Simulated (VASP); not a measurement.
Here is a VASP 6.6.1 calculation.

POSCAR

```
Te2Mo
1.0
    3.5633593500      0.0000000000      0.0000000000
   -1.7816796700      3.0859597200      0.0000000000
    0.0000000000      0.0000000000     14.7273213300
Te Mo
4 2
Direct
    0.3333333300      0.6666666700      0.6284971600
    0.6666666700      0.3333333300      0.1284971600
    0.3333333300      0.6666666700      0.8715028400
    0.6666666700      0.3333333300      0.3715028400
    0.3333333300      0.6666666700      0.2500000000
    0.6666666700      0.3333333300      0.7500000000
```

Contents of INCAR.step1:

```
PREC     = Accurate       # precision mode
ENCUT    = 520            # plane-wave cutoff, eV
EDIFF    = 1E-5           # SCF threshold, eV
ISMEAR   = -1             # smearing method
SIGMA    = 0.02           # smearing width, eV
LREAL    = False          # projectors in reciprocal space
LASPH    = True           # aspherical terms in the spheres
NELM     = 60             # most SCF steps
ALGO     = Normal         # electronic algorithm
ISIF     = 2              # what is computed and relaxed
LWAVE    = True           # write WAVECAR
GGA      = PE             # functional
NBANDS   = 35             # bands
KPAR     = 4
```

File INCAR.step2:

```
PREC     = Accurate       # precision mode
ENCUT    = 520            # plane-wave cutoff, eV
EDIFF    = 1E-6           # SCF threshold, eV
ISMEAR   = -1             # smearing method
SIGMA    = 0.02           # smearing width, eV
LREAL    = False          # projectors in reciprocal space
LASPH    = True           # aspherical terms in the spheres
NELM     = 60             # most SCF steps
ALGO     = Normal         # electronic algorithm
ISIF     = 2              # what is computed and relaxed
LWAVE    = False          # write WAVECAR
LCHARG   = True           # write CHGCAR
GGA      = PE             # functional
LHFCALC  = True           # exact exchange
AEXX     = 0.25           # exact-exchange fraction
PRECFOCK = Fast         
LVHAR    = True         
ISTART   = 1            
NBANDS   = 35             # bands
KPAR     = 4
```

KPOINTS

```
regular mesh
0
Gamma
  6 6 2
```

Potentials or basis: VASP PAW PBE potentials, release 64 (Te, Mo_sv).

Run with:

```sh
$ cat potpaw_PBE.64/Te/POTCAR potpaw_PBE.64/Mo_sv/POTCAR > POTCAR
$ cp INCAR.step1 INCAR
$ mpirun -np 4 vasp_std > vasp.out
$ cp INCAR.step2 INCAR
$ mpirun -np 4 vasp_std > vasp.out
```

Problem. Predict the largest force.

Solution. 0.312 eV/Å.

Problem. Predict the band gap on the k mesh.

Solution. 2.06 eV.

Stress tensor (GPa, compression positive):
```
-3.23  0.00  0.00
 0.00 -3.23  0.00
 0.00  0.00 -2.15
```

Caveat: the PAW data sets were made with another functional, which shifts forces and pressure a little; spin-orbit coupling is left out, which moves the levels of the heavy elements; this functional lacks dispersion, which binds layers or chains, so the pressure and a relaxed spacing across them are unreliable. A k mesh can miss the band edges.

Time and hardware: the PBE0 single point behind this (6 atoms in its input) took 37 min of wall time on 4 MPI ranks of Intel Xeon Platinum 8488C (Sapphire Rapids). The host was shared with other jobs.
